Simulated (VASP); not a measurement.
# As in VASP: single point with revPBE+D3(BJ)

Aim: the single point of As with revPBE+D3(BJ).

Everything below comes from runs of VASP 6.6.1. Logs are shortened: lines on timing, memory, paths and dates and some standing lists are left out, and cuts for length are marked.

## 1. The cell of the first run

The cell holds a sheet with vacuum, 2 atoms: a = 3.565 Å, b = 3.565 Å, c = 26.600 Å, α = 90.00°, β = 90.00°, γ = 120.00°.

## 2. Single point, revPBE+D3(BJ)

Contents of INCAR:

```
PREC = Accurate
ENCUT = 400
EDIFF = 1E-6
ISMEAR = 0
SIGMA = 0.03
LREAL = F
LASPH = T
NELM = 120
ALGO = Normal
ISIF = 2
LWAVE = F
LCHARG = F
LDIPOL = T
IDIPOL = 3
DIPOL = 0.5 0.5 0.289
GGA = RE
IVDW = 12
NBANDS = 12
GGA_COMPAT = F
NELMDL = -8
```

Contents of KPOINTS:

```
regular mesh
0
Gamma
  12 12 1
```

Contents of POSCAR:

```
As
1.0
    3.5650563845      0.0000000000      0.0000000000
   -1.7825281922      3.0874293949      0.0000000000
    0.0000000000      0.0000000000     26.6000000028
As
2
Direct
    0.3333333333      0.6666666667      0.2630698106
    0.6666666667      0.3333333333      0.3158775578
```

Potentials or basis: VASP PAW PBE potentials, release 64 (As).

Started as:

```console
$ cat potpaw_PBE.64/As/POTCAR > POTCAR
$ mpirun -np 1 vasp_std > vasp.out
```

OUTCAR:

```text
PREC = Accurate
   ENCUT = 400
   EDIFF = 1E-6
   ISMEAR = 0
   LREAL = F
   LASPH = T
   NELM = 120
   ISIF = 2
   GGA = RE
   IVDW = 12
   NELMDL = -8
 IVDW          = 12

 ion  position               nearest neighbor table
   1  0.333  0.667  0.263-   2 2.49   2 2.49   2 2.49
   2  0.667  0.333  0.316-   1 2.49   1 2.49   1 2.49

  LATTYP: Found a hexagonal cell.
 ALAT       =     3.5650563845
 C/A-ratio  =     7.4613125667

  Lattice vectors:

 A1 = (   3.5650563845,   0.0000000000,   0.0000000000)
 A2 = (  -1.7825281922,   3.0874293949,   0.0000000000)
 A3 = (   0.0000000000,   0.0000000000,  26.6000000028)

Analysis of symmetry for initial positions (statically):
=====================================================================
 Subroutine PRICEL returns:
 Original cell was already a primitive cell.

 Routine SETGRP: Setting up the symmetry group for a
 hexagonal supercell.

 Subroutine GETGRP returns: Found 12 space group operations
 (whereof  6 operations were pure point group operations)
 out of a pool of 24 trial point group operations.

The static configuration has the point symmetry C_3v.
 The point group associated with its full space group is D_3d.

Analysis of symmetry for dynamics (positions and initial velocities):
=====================================================================
 Subroutine PRICEL returns:
 Original cell was already a primitive cell.

 Routine SETGRP: Setting up the symmetry group for a
 hexagonal supercell.

 Subroutine GETGRP returns: Found 12 space group operations
 (whereof  6 operations were pure point group operations)
 out of a pool of 24 trial point group operations.

The dynamic configuration has the point symmetry C_3v.
 The point group associated with its full space group is D_3d.

 Subroutine INISYM returns: Found 12 space group operations
 (whereof  6 operations are pure point group operations),
 and found     1 'primitive' translations

----------------------------------------------------------------------------------------

                                     Primitive cell

  volume of cell :     292.7825

  direct lattice vectors                    reciprocal lattice vectors
     3.565056385  0.000000000  0.000000000     0.280500472  0.161947023  0.000000000
    -1.782528192  3.087429395  0.000000000     0.000000000  0.323894047  0.000000000
     0.000000000  0.000000000 26.600000003     0.000000000  0.000000000  0.037593985

  length of vectors
     3.565056385  3.565056384 26.600000003     0.323894046  0.323894047  0.037593985

  position of ions in fractional coordinates (direct lattice)
     0.333333333  0.666666667  0.263069811
     0.666666667  0.333333333  0.315877558

  ion indices of the primitive-cell ions
   primitive index   ion index
                 1           1
                 2           2

----------------------------------------------------------------------------------------

 KPOINTS: regular mesh

Automatic generation of k-mesh.
 Grid dimensions read from file:
 generate k-points for:   12   12    1

 Generating k-lattice:

  Cartesian coordinates                     Fractional coordinates (reciprocal lattice)
     0.023375039  0.013495585  0.000000000     0.083333333 -0.000000000  0.000000000
     0.000000000  0.026991171  0.000000000     0.000000000  0.083333333  0.000000000
     0.000000000  0.000000000  0.037593985     0.000000000  0.000000000  1.000000000

  Length of vectors
     0.026991171  0.026991171  0.037593985

  Shift w.r.t. Gamma in fractional coordinates (k-lattice)
     0.000000000  0.000000000  0.000000000

 Subroutine IBZKPT returns following result:
 ===========================================

 Found     19 irreducible k-points:

 Following reciprocal coordinates:
            Coordinates               Weight
  0.000000  0.000000  0.000000      1.000000
  0.083333  0.000000  0.000000      6.000000
  0.166667  0.000000  0.000000      6.000000
  0.250000  0.000000  0.000000      6.000000
  0.333333  0.000000  0.000000      6.000000
  0.416667  0.000000  0.000000      6.000000
[... 11 lines left out ...]
  0.333333  0.250000  0.000000     12.000000
  0.333333  0.333333  0.000000      2.000000
   k-points           NKPTS =     19   k-points in BZ     NKDIM =     19   number of bands    NBANDS=     12
   number of dos      NEDOS =    301   number of ions     NIONS =      2
   total plane-waves  NPLWV = 103680
   dimension x,y,z NGX =    24 NGY =   24 NGZ =  180
   dimension x,y,z NGXF=    48 NGYF=   48 NGZF=  360
   ions per type =               2
   NGX,Y,Z   is equivalent  to a cutoff of  11.19, 11.19, 11.25 a.u.
   NGXF,Y,Z  is equivalent  to a cutoff of  22.38, 22.38, 22.50 a.u.
 SYSTEM =  unknown system
   PREC   = accura    normal or accurate (medium, high low for compatibility)
   ISTART =      0    job   : 0-new  1-cont  2-samecut
   ICHARG =      2    charge: 1-file 2-atom 10-const
   ISPIN  =      1    spin polarized calculation?
   LNONCOLLINEAR =      F non collinear calculations
   LSORBIT =      F    spin-orbit coupling
   LASPH  =      T    aspherical Exc in radial PAW
   ENCUT  =  400.0 eV  29.40 Ry    5.42 a.u.   5.81  5.81 43.38*2*pi/ulx,y,z
   NELM   =    120;   NELMIN=  2; NELMDL= -8     # of ELM steps
   EDIFF  = 0.1E-05   stopping-criterion for ELM
   LREAL  =      F    real-space projection
   EDIFFG = 0.1E-04   stopping-criterion for IOM
   NSW    =      0    number of steps for IOM
   IBRION =     -1    ionic relax: 0-MD 1-quasi-New 2-CG
   NFREE  =      0    steps in history (QN), initial steepest desc. (CG)
   ISIF   =      2    stress and relaxation
   ISYM   =      2    0-nonsym 1-usesym 2-fastsym
   POTIM  = 0.5000    time-step for ionic-motion
   TEBEG  =    0.0;   TEEND  =   0.0 temperature during run
   PSTRESS=    0.0 pullay stress
   NELECT =      10.0000    total number of electrons
   NUPDOWN=      -1.0000    fix difference up-down
   EMIN   =  10.00;   EMAX   =-10.00  energy-range for DOS
   EFERMI =   0.00;   METHOD = LEGACY
   ISMEAR =     0;   SIGMA  =   0.03  broadening in eV -4-tet -1-fermi 0-gaus
   EFERMI_NEDOS =   21; number of points for ismear=-14 and -15
   IALGO  =     38    algorithm
   IMIX   =      4    mixing-type and parameters
     AMIX     =   0.40;   BMIX     =  1.00
     AMIX_MAG =   1.60;   BMIX_MAG =  1.00
  volume/ion in A,a.u.               =     146.39       987.90
  Fermi-wavevector in a.u.,A,eV,Ry     =   0.531161  1.003749  3.838644  0.282132
  Thomas-Fermi vector in A             =   1.554058
   LORBIT       =      0    0 simple, 1 ext, 2 COOP (PROOUT), +10 PAW based schemes
   GGA     = RE    functional components
   LHFCALC =     F    Hartree Fock is set to
   AEXX    =    0.0000 exact exchange contribution
   IVDW    =    12    specifies the selected vdW correction
   LEPSILON=     F    determine dielectric tensor
   LRPA    =     F    only Hartree local field effects (RPA)
 non-spin polarized calculation
 Gauss-broadening in eV      SIGMA  =   0.03
  energy-cutoff  :      400.00
  volume of cell :      292.78
 maximum number of plane-waves:      5356
 NGX is ok and might be reduce to    24

 dipolmoment           0.000000      0.000000     -0.000005 electrons x Angstroem

 number of electron      10.0000000 magnetization

 dipolmoment           0.000000      0.000000      0.000002 electrons x Angstroem

 Free energy of the ion-electron system (eV)
  ---------------------------------------------------
  ext. energy  EPLUGINS =         0.00000000
  ---------------------------------------------------
  free energy    TOTEN  =        -8.82558039 eV

  energy without entropy =       -8.82558039  energy(sigma->0) =       -8.82558039

 E-fermi :  -3.5237     XC(G=0):  -1.9971

 val. band max:       -3.7083322552   @ k =   0.0000   0.0000   0.0000
 cond. band min:      -2.1494167398   @ k =   0.3333   0.0000   0.0000
 fundamental gap:      1.5589155154
 Fermi energy:        -3.5236573428

 k-point     1 :       0.0000    0.0000    0.0000
  band No.  band energies     occupation
      1     -17.4118      2.00000
      2     -11.0281      2.00000
      3      -4.4523      2.00000
      4      -3.7083      2.00000
      5      -3.7083      2.00000
      6      -1.6022      0.00000
      7      -0.2030      0.00000
      8      -0.2030      0.00000
      9       0.9151      0.00000
     10       1.1311      0.00000
     11       1.5672      0.00000
     12       1.8681      0.00000

 k-point     2 :       0.0833    0.0000    0.0000
  band No.  band energies     occupation
      1     -17.3167      2.00000
      2     -11.0074      2.00000
      3      -4.6195      2.00000
      4      -4.4045      2.00000
      5      -3.9247      2.00000
      6      -1.0253      0.00000
      7      -0.2864      0.00000
      8       0.0135      0.00000
      9       1.0587      0.00000
     10       1.2450      0.00000
     11       1.6770      0.00000
     12       1.9819      0.00000

 k-point     3 :       0.1667    0.0000    0.0000
  band No.  band energies     occupation
      1     -17.0343      2.00000
      2     -10.9922      2.00000
      3      -5.9977      2.00000
      4      -4.4017      2.00000
      5      -4.2982      2.00000
      6      -1.4415      0.00000
      7       0.4294      0.00000
      8       0.4309      0.00000
      9       1.4137      0.00000
     10       1.6094      0.00000
     11       2.0047      0.00000
     12       2.3120      0.00000
[... 211 lines left out ...]
 k-point    18 :       0.3333    0.2500    0.0000
  band No.  band energies     occupation
      1     -14.3943      2.00000
      2     -13.1392      2.00000
      3      -8.0075      2.00000
      4      -6.3275      2.00000
      5      -5.4027      2.00000
      6      -1.5916      0.00000
      7       0.3176      0.00000
      8       0.9485      0.00000
      9       4.0562      0.00000
     10       4.6363      0.00000
     11       4.7460      0.00000
     12       5.2867      0.00000

 k-point    19 :       0.3333    0.3333    0.0000
  band No.  band energies     occupation
      1     -13.7484      2.00000
      2     -13.7484      2.00000
      3      -8.2479      2.00000
      4      -5.8449      2.00000
      5      -5.8449      2.00000
      6      -1.8452      0.00000
      7       0.8084      0.00000
      8       0.8084      0.00000
      9       4.3832      0.00000
     10       5.3078      0.00000
     11       5.3078      0.00000
     12       6.0430      0.00000

------------------------ aborting loop because EDIFF is reached ----------------------------------------

 vacuum level on the upper side and lower side of the slab       (xc-potential included)        -0.007        -0.007

 Edisp (eV)   -0.86650

 E8    (eV) :    -0.6226

  FORCE on cell =-STRESS in cart. coord.  units (eV):
  Direction    XX          YY          ZZ          XY          YZ          ZX
  --------------------------------------------------------------------------------------
  -------------------------------------------------------------------------------------
  Total       0.05981     0.05981     0.10434     0.00000     0.00000     0.00000
  in kB       0.32727     0.32727     0.57098     0.00000     0.00000     0.00000
  external pressure =        0.41 kB  Pullay stress =        0.00 kB

 VOLUME and BASIS-vectors are now :
 -----------------------------------------------------------------------------
  energy-cutoff  :      400.00
  volume of cell :      292.78
      direct lattice vectors                 reciprocal lattice vectors
     3.565056385  0.000000000  0.000000000     0.280500472  0.161947023  0.000000000
    -1.782528192  3.087429395  0.000000000     0.000000000  0.323894047  0.000000000
     0.000000000  0.000000000 26.600000003     0.000000000  0.000000000  0.037593985

 POSITION                                       TOTAL-FORCE (eV/Angst)
 -----------------------------------------------------------------------------------
     -0.00000      2.05829      6.99766        -0.000000      0.000000     -0.078822
      1.78253      1.02914      8.40234         0.000000     -0.000000      0.078822
 -----------------------------------------------------------------------------------
    total drift:                               -0.000000     -0.000000      0.000010

  FREE ENERGIE OF THE ION-ELECTRON SYSTEM (eV)
  ---------------------------------------------------
  free  energy   TOTEN  =        -9.6920796196 eV

  energy  without entropy=       -9.6920796196  energy(sigma->0) =       -9.69207962

 vacuum level on the upper side and lower side of the slab         1.429         1.429
```

It took 48 s on 1 thread of Intel Xeon 8481C, shared host; peak memory 0.31 GiB.

Results:

```
Free energy                : -9.6921 eV
Largest force              : 0.079 eV/Å
Band gap on the k mesh     : 1.56 eV (least direct gap 2.11 eV)
Dispersion energy per atom : -0.433 eV
```

Forces on the atoms (eV/Å):
```
As   0.000  0.000 -0.079
As   0.000  0.000  0.079
```

Caveat: the PAW data sets were made with another functional, which shifts forces and pressure a little.
